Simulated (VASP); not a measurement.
# As (Pm-3m) in VASP: notebook, part 2 of 2

VASP 6.6.1.

## 3. Single point, r2SCAN

Contents of POSCAR:

```
As
1.0
    2.6130526884      0.0000000000      0.0000000000
    0.0000000000      2.6130526884      0.0000000000
    0.0000000000      0.0000000000      2.6130526884
As
1
Direct
    0.0000000000      0.0000000000      0.0000000000
```

Contents of INCAR.step1:

```
SYSTEM = As
PREC = Accurate
ENCUT = 550
ISMEAR = 0
SIGMA = 0.1
LREAL = .FALSE.
LASPH = .TRUE.
NELM = 120
NBANDS = 8
GGA = PE
ALGO = Normal
EDIFF = 1E-5
LWAVE = .TRUE.
LCHARG = .FALSE.
GGA_COMPAT = .FALSE.
```

Contents of INCAR.step2:

```
SYSTEM = As
PREC = Accurate
ENCUT = 550
EDIFF = 1E-6
ISMEAR = 0
SIGMA = 0.1
LREAL = .FALSE.
LASPH = .TRUE.
NELM = 120
ALGO = Normal
ISIF = 2
LWAVE = .FALSE.
LCHARG = .FALSE.
METAGGA = R2SCAN
LMIXTAU = .TRUE.
NBANDS = 8
ISTART = 1
GGA_COMPAT = .FALSE.
```

Contents of KPOINTS:

```
Automatic mesh
0
G
  8 8 8
  0 0 0
```

Potentials or basis: VASP PAW PBE potentials, release 64 (As).

Command:

```
$ cat potpaw_PBE.64/As/POTCAR > POTCAR
$ cp INCAR.step1 INCAR
$ mpirun -np 1 vasp_std > vasp.out
$ cp INCAR.step2 INCAR
$ mpirun -np 1 vasp_std > vasp.out
```

OUTCAR:

```text
SYSTEM = As
   PREC = Accurate
   ENCUT = 550
   EDIFF = 1E-6
   ISMEAR = 0
   LREAL = .FALSE.
   LASPH = .TRUE.
   NELM = 120
   ISIF = 2
   METAGGA = R2SCAN
   ISTART = 1

 ion  position               nearest neighbor table
   1  0.000  0.000  0.000-

  LATTYP: Found a simple cubic cell.
 ALAT       =     2.6130526884

  Lattice vectors:

 A1 = (   2.6130526884,   0.0000000000,   0.0000000000)
 A2 = (   0.0000000000,   2.6130526884,   0.0000000000)
 A3 = (   0.0000000000,   0.0000000000,   2.6130526884)

Analysis of symmetry for initial positions (statically):
=====================================================================
 Subroutine PRICEL returns:
 Original cell was already a primitive cell.

 Routine SETGRP: Setting up the symmetry group for a
 simple cubic supercell.

 Subroutine GETGRP returns: Found 48 space group operations
 (whereof 48 operations were pure point group operations)
 out of a pool of 48 trial point group operations.

The static configuration has the point symmetry O_h .

Analysis of symmetry for dynamics (positions and initial velocities):
=====================================================================
 Subroutine PRICEL returns:
 Original cell was already a primitive cell.

 Routine SETGRP: Setting up the symmetry group for a
 simple cubic supercell.

 Subroutine GETGRP returns: Found 48 space group operations
 (whereof 48 operations were pure point group operations)
 out of a pool of 48 trial point group operations.

The dynamic configuration has the point symmetry O_h .

 Subroutine INISYM returns: Found 48 space group operations
 (whereof 48 operations are pure point group operations),
 and found     1 'primitive' translations

----------------------------------------------------------------------------------------

                                     Primitive cell

  volume of cell :      17.8420

  direct lattice vectors                    reciprocal lattice vectors
     2.613052688  0.000000000  0.000000000     0.382694159  0.000000000  0.000000000
     0.000000000  2.613052688  0.000000000     0.000000000  0.382694159  0.000000000
     0.000000000  0.000000000  2.613052688     0.000000000  0.000000000  0.382694159

  length of vectors
     2.613052688  2.613052688  2.613052688     0.382694159  0.382694159  0.382694159

  position of ions in fractional coordinates (direct lattice)
     0.000000000  0.000000000  0.000000000

  ion indices of the primitive-cell ions
   primitive index   ion index
                 1           1

----------------------------------------------------------------------------------------

 KPOINTS: Automatic mesh

Automatic generation of k-mesh.
 Grid dimensions read from file:
 generate k-points for:    8    8    8

 Generating k-lattice:

  Cartesian coordinates                     Fractional coordinates (reciprocal lattice)
     0.047836770  0.000000000  0.000000000     0.125000000  0.000000000  0.000000000
     0.000000000  0.047836770  0.000000000     0.000000000  0.125000000  0.000000000
     0.000000000  0.000000000  0.047836770     0.000000000  0.000000000  0.125000000

  Length of vectors
     0.047836770  0.047836770  0.047836770

  Shift w.r.t. Gamma in fractional coordinates (k-lattice)
     0.000000000  0.000000000  0.000000000

 Subroutine IBZKPT returns following result:
 ===========================================

 Found     35 irreducible k-points:

 Following reciprocal coordinates:
            Coordinates               Weight
  0.000000  0.000000  0.000000      1.000000
  0.125000  0.000000  0.000000      6.000000
  0.250000  0.000000  0.000000      6.000000
  0.375000  0.000000  0.000000      6.000000
  0.500000  0.000000  0.000000      3.000000
  0.125000  0.125000  0.000000     12.000000
[... 16 lines left out ...]
  0.375000  0.375000  0.125000     24.000000
  0.500000  0.375000  0.125000     24.000000
 [... further k-points ...]
   k-points           NKPTS =     35   k-points in BZ     NKDIM =     35   number of bands    NBANDS=      8
   number of dos      NEDOS =    301   number of ions     NIONS =      1
   total plane-waves  NPLWV =   8000
   dimension x,y,z NGX =    20 NGY =   20 NGZ =   20
   dimension x,y,z NGXF=    40 NGYF=   40 NGZF=   40
   ions per type =               1
   NGX,Y,Z   is equivalent  to a cutoff of  12.72, 12.72, 12.72 a.u.
   NGXF,Y,Z  is equivalent  to a cutoff of  25.45, 25.45, 25.45 a.u.
 SYSTEM =  As
   PREC   = accura    normal or accurate (medium, high low for compatibility)
   ISTART =      1    job   : 0-new  1-cont  2-samecut
   ICHARG =      0    charge: 1-file 2-atom 10-const
   ISPIN  =      1    spin polarized calculation?
   LNONCOLLINEAR =      F non collinear calculations
   LSORBIT =      F    spin-orbit coupling
   LASPH  =      T    aspherical Exc in radial PAW
   ENCUT  =  550.0 eV  40.42 Ry    6.36 a.u.   5.00  5.00  5.00*2*pi/ulx,y,z
   NELM   =    120;   NELMIN=  2; NELMDL=  0     # of ELM steps
   EDIFF  = 0.1E-05   stopping-criterion for ELM
   LREAL  =      F    real-space projection
   EDIFFG = 0.1E-04   stopping-criterion for IOM
   NSW    =      0    number of steps for IOM
   IBRION =     -1    ionic relax: 0-MD 1-quasi-New 2-CG
   NFREE  =      0    steps in history (QN), initial steepest desc. (CG)
   ISIF   =      2    stress and relaxation
   ISYM   =      2    0-nonsym 1-usesym 2-fastsym
   POTIM  = 0.5000    time-step for ionic-motion
   TEBEG  =    0.0;   TEEND  =   0.0 temperature during run
   PSTRESS=    0.0 pullay stress
   NELECT =       5.0000    total number of electrons
   NUPDOWN=      -1.0000    fix difference up-down
   EMIN   =  10.00;   EMAX   =-10.00  energy-range for DOS
   EFERMI =   0.00;   METHOD = LEGACY
   ISMEAR =     0;   SIGMA  =   0.10  broadening in eV -4-tet -1-fermi 0-gaus
   EFERMI_NEDOS =   21; number of points for ismear=-14 and -15
   IALGO  =     38    algorithm
   IMIX   =      4    mixing-type and parameters
     AMIX     =   0.40;   BMIX     =  1.00
     AMIX_MAG =   1.60;   BMIX_MAG =  1.00
  volume/ion in A,a.u.               =      17.84       120.40
  Fermi-wavevector in a.u.,A,eV,Ry     =   1.071314  2.024489 15.615584  1.147713
  Thomas-Fermi vector in A             =   2.207050
   LORBIT       =      0    0 simple, 1 ext, 2 COOP (PROOUT), +10 PAW based schemes
   METAGGA = R2SCAN    functional components
   LHFCALC =     F    Hartree Fock is set to
   AEXX    =    0.0000 exact exchange contribution
   IVDW    =     0    specifies the selected vdW correction
   LEPSILON=     F    determine dielectric tensor
   LRPA    =     F    only Hartree local field effects (RPA)
 non-spin polarized calculation
 Gauss-broadening in eV      SIGMA  =   0.10
  energy-cutoff  :      550.00
  volume of cell :       17.84
 maximum number of plane-waves:       552
 NGX is ok and might be reduce to    20

 number of electron       4.9999998 magnetization

 Free energy of the ion-electron system (eV)
  ---------------------------------------------------
  ext. energy  EPLUGINS =         0.00000000
  ---------------------------------------------------
  free energy    TOTEN  =       -14.44433189 eV

  energy without entropy =      -14.43957292  energy(sigma->0) =      -14.44195241

 E-fermi :   7.0706     XC(G=0): -11.4068

 val. band max:        6.9973940217   @ k =   0.3750   0.2500   0.1250
 cond. band min:       7.1602399766   @ k =   0.5000   0.3750   0.3750
 fundamental gap:      0.1628459549
 Fermi energy:         7.0705976314

 k-point     1 :       0.0000    0.0000    0.0000
  band No.  band energies     occupation
      1      -9.6850      2.00000
      2      11.7997      0.00000
      3      11.7997      0.00000
      4      11.7997      0.00000
      5      16.0017      0.00000
      6      16.0017      0.00000
      7      19.6469      0.00000
      8      34.4091      0.00000
[... 243 lines left out ...]
 k-point    24 :       0.5000    0.3750    0.1250
  band No.  band energies     occupation
      1      -2.6751      2.00000
      2       1.5487      2.00000
      3       4.1392      2.00000
      4      11.1131      0.00000
      5      14.2178      0.00000
      6      20.9013      0.00000
      7      23.0147      0.00000
      8      27.5180      0.00000

 [... further k-points ...]

------------------------ aborting loop because EDIFF is reached ----------------------------------------

  FORCE on cell =-STRESS in cart. coord.  units (eV):
  Direction    XX          YY          ZZ          XY          YZ          ZX
  --------------------------------------------------------------------------------------
  -------------------------------------------------------------------------------------
  Total        1.3067410      1.3067410      1.3067410      0.0000000     -0.0000000      0.0000000
  in kB      117.3425751    117.3425751    117.3425751      0.0000000     -0.0000000      0.0000000
  external PRESSURE =     117.3425751 kB  Pullay stress =       0.0000000 kB

 VOLUME and BASIS-vectors are now :
 -----------------------------------------------------------------------------
  energy-cutoff  :      550.00
  volume of cell :       17.84
      direct lattice vectors                 reciprocal lattice vectors
     2.613052688  0.000000000  0.000000000     0.382694159  0.000000000  0.000000000
     0.000000000  2.613052688  0.000000000     0.000000000  0.382694159  0.000000000
     0.000000000  0.000000000  2.613052688     0.000000000  0.000000000  0.382694159

 POSITION                                       TOTAL-FORCE (eV/Angst)
 -----------------------------------------------------------------------------------
      0.00000      0.00000      0.00000         0.000000      0.000000      0.000000
 -----------------------------------------------------------------------------------
    total drift:                               -0.000000      0.000000      0.000000

  FREE ENERGIE OF THE ION-ELECTRON SYSTEM (eV)
  ---------------------------------------------------
  free  energy   TOTEN  =       -14.4443318913 eV

  energy  without entropy=      -14.4395729249  energy(sigma->0) =      -14.44195241
```

OUTCAR.step1:

```text
SYSTEM = As
   PREC = Accurate
   ENCUT = 550
   ISMEAR = 0
   LREAL = .FALSE.
   LASPH = .TRUE.
   NELM = 120
[... 481 lines left out ...]
 -----------------------------------------------------------------------------------
      0.00000      0.00000      0.00000         0.000000      0.000000      0.000000
 -----------------------------------------------------------------------------------
    total drift:                                0.000000     -0.000000      0.000000

  FREE ENERGIE OF THE ION-ELECTRON SYSTEM (eV)
  ---------------------------------------------------
  free  energy   TOTEN  =        -4.4262924884 eV

  energy  without entropy=       -4.4212223882  energy(sigma->0) =       -4.42375744
```

OSZICAR.step1:

```text
N       E                     dE             d eps       ncg     rms          rms(c)
DAV:   1     0.255693980260E+01    0.25569E+01   -0.23231E+03   568   0.507E+02
DAV:   2    -0.433475833036E+01   -0.68917E+01   -0.63822E+01   712   0.502E+01
DAV:   3    -0.442617839797E+01   -0.91420E-01   -0.91404E-01   616   0.616E+00
DAV:   4    -0.442629866560E+01   -0.12027E-03   -0.12027E-03   888   0.234E-01
DAV:   5    -0.442629870856E+01   -0.42956E-07   -0.42211E-07   616   0.350E-03    0.265E+00
DAV:   6    -0.442590587091E+01    0.39284E-03   -0.63004E-04   648   0.203E-01    0.159E+00
DAV:   7    -0.442624707565E+01   -0.34120E-03   -0.15309E-03   608   0.326E-01    0.760E-02
DAV:   8    -0.442629013051E+01   -0.43055E-04   -0.39240E-05   688   0.444E-02    0.129E-02
DAV:   9    -0.442629248841E+01   -0.23579E-05   -0.30423E-06   624   0.126E-02
   1 F= -.44262925E+01 E0= -.44237574E+01  d E =-.507010E-02
```

Run time: 24 s. Hardware: 1 thread of Intel Xeon 8481C, shared host; peak memory 0.13 GiB.

Results:

```
Free energy            : -14.4443 eV
Pressure               : 11.7 GPa
Band gap on the k mesh : zero (an odd number of electrons rules out a gap without spin polarisation)
```

Levels at points of the mesh, in eV from the Fermi level:
| k point | band 1 | band 2 | band 3 | band 4 | band 5 | band 6 |
| --- | --- | --- | --- | --- | --- | --- |
| (0.00, 0.00, 0.00) | -16.76 | 4.73 | 4.73 | 4.73 | 8.93 | 8.93 |
| (0.50, 0.00, 0.00) | -12.96 | -8.19 | 7.57 | 7.57 | 11.87 | 15.74 |
| (0.50, 0.50, 0.00) | -8.87 | -5.14 | -5.14 | 2.36 | 10.32 | 18.51 |
| (0.50, 0.50, 0.50) | -4.12 | -2.29 | -2.29 | -2.29 | 6.12 | 6.12 |

Caveat: the cell stands under pressure; the PAW data sets were made with another functional, which shifts forces and pressure a little; an odd number of electrons without spin polarisation forces a metal; a magnetic or distorted state may lie lower.

## 4. Single point, r2SCAN

This run uses another cell than the first one, of 20.09 Å³/atom.

Contents of POSCAR:

```
As
1.0
    2.7184590952      0.0000000000      0.0000000000
    0.0000000000      2.7184590952      0.0000000000
    0.0000000000      0.0000000000      2.7184590952
As
1
Direct
    0.0000000000      0.0000000000      0.0000000000
```

Contents of INCAR.step1:

```
PREC = Accurate
ENCUT = 550
ISMEAR = 0
SIGMA = 0.1
LREAL = F
LASPH = T
NELM = 120
NBANDS = 8
GGA = PE
ALGO = Normal
EDIFF = 1E-5
LWAVE = T
LCHARG = F
GGA_COMPAT = F
```

Contents of INCAR.step2:

```
PREC = Accurate
ENCUT = 550
EDIFF = 1E-6
ISMEAR = 0
SIGMA = 0.1
LREAL = F
LASPH = T
NELM = 120
ALGO = Normal
ISIF = 2
LWAVE = F
LCHARG = F
METAGGA = R2SCAN
LMIXTAU = T
NBANDS = 8
ISTART = 1
GGA_COMPAT = F
```

Contents of KPOINTS:

```
regular mesh
0
Gamma
  8 8 8
```

Potentials or basis: VASP PAW PBE potentials, release 64 (As).

Command:

```
$ cat potpaw_PBE.64/As/POTCAR > POTCAR
$ cp INCAR.step1 INCAR
$ mpirun -np 1 vasp_std > vasp.out
$ cp INCAR.step2 INCAR
$ mpirun -np 1 vasp_std > vasp.out
```

OUTCAR:

```text
PREC = Accurate
   ENCUT = 550
   EDIFF = 1E-6
   ISMEAR = 0
   LREAL = F
   LASPH = T
   NELM = 120
   ISIF = 2
   METAGGA = R2SCAN
   ISTART = 1

 ion  position               nearest neighbor table
   1  0.000  0.000  0.000-

  LATTYP: Found a simple cubic cell.
 ALAT       =     2.7184590952

  Lattice vectors:

 A1 = (   2.7184590952,   0.0000000000,   0.0000000000)
[... 442 lines left out ...]
      5      11.7698      0.00000
      6      19.0429      0.00000
      7      20.8458      0.00000
      8      24.5757      0.00000

 [... further k-points ...]

------------------------ aborting loop because EDIFF is reached ----------------------------------------

  FORCE on cell =-STRESS in cart. coord.  units (eV):
  Direction    XX          YY          ZZ          XY          YZ          ZX
  --------------------------------------------------------------------------------------
  -------------------------------------------------------------------------------------
  Total       -0.0084966     -0.0084966     -0.0084966      0.0000000      0.0000000      0.0000000
  in kB       -0.6776207     -0.6776207     -0.6776207      0.0000000      0.0000000      0.0000000
  external PRESSURE =      -0.6776207 kB  Pullay stress =       0.0000000 kB

 VOLUME and BASIS-vectors are now :
 -----------------------------------------------------------------------------
  energy-cutoff  :      550.00
  volume of cell :       20.09
      direct lattice vectors                 reciprocal lattice vectors
     2.718459095  0.000000000  0.000000000     0.367855452  0.000000000  0.000000000
     0.000000000  2.718459095  0.000000000     0.000000000  0.367855452  0.000000000
     0.000000000  0.000000000  2.718459095     0.000000000  0.000000000  0.367855452

 POSITION                                       TOTAL-FORCE (eV/Angst)
 -----------------------------------------------------------------------------------
      0.00000      0.00000      0.00000         0.000000      0.000000      0.000000
 -----------------------------------------------------------------------------------
    total drift:                               -0.000000      0.000000      0.000000

  FREE ENERGIE OF THE ION-ELECTRON SYSTEM (eV)
  ---------------------------------------------------
  free  energy   TOTEN  =       -14.5233724164 eV

  energy  without entropy=      -14.5180467084  energy(sigma->0) =      -14.52070956
```

Run time: 22 s. Hardware: 1 thread of Intel Xeon 8481C, shared host; peak memory 0.14 GiB.

Results:

* Free energy: -14.5234 eV
* Pressure: -0.1 GPa
* Band gap on the k mesh: zero (an odd number of electrons rules out a gap without spin polarisation)

Caveat: the PAW data sets were made with another functional, which shifts forces and pressure a little; an odd number of electrons without spin polarisation forces a metal; a magnetic or distorted state may lie lower.

## 5. Summary

```csv
task,cell,gap on the mesh (eV),pressure (GPa)
relaxation of cell and atoms,"relaxed from a = 2.613 Å, 1 atom",none,-0.1
single point,"a = 2.613 Å, 1 atom",none,11.7
single point,"a = 2.718 Å, 1 atom",none,-0.1
```

Alike in all rows: level r2SCAN; potentials or basis VASP PAW PBE potentials, release 64 (As); no spin polarisation; k mesh 8 × 8 × 8; cutoff (eV) 550; smearing gaussian 0.1 eV.

Caveats: the PAW data sets were made with another functional, which shifts forces and pressure a little; an odd number of electrons without spin polarisation forces a metal; a magnetic or distorted state may lie lower; the cell stands under pressure (at least some runs).

Absolute energies hang on the potentials; compare differences alone.

The gap in the log of VASP goes by the Fermi energy; the results here count the filled bands.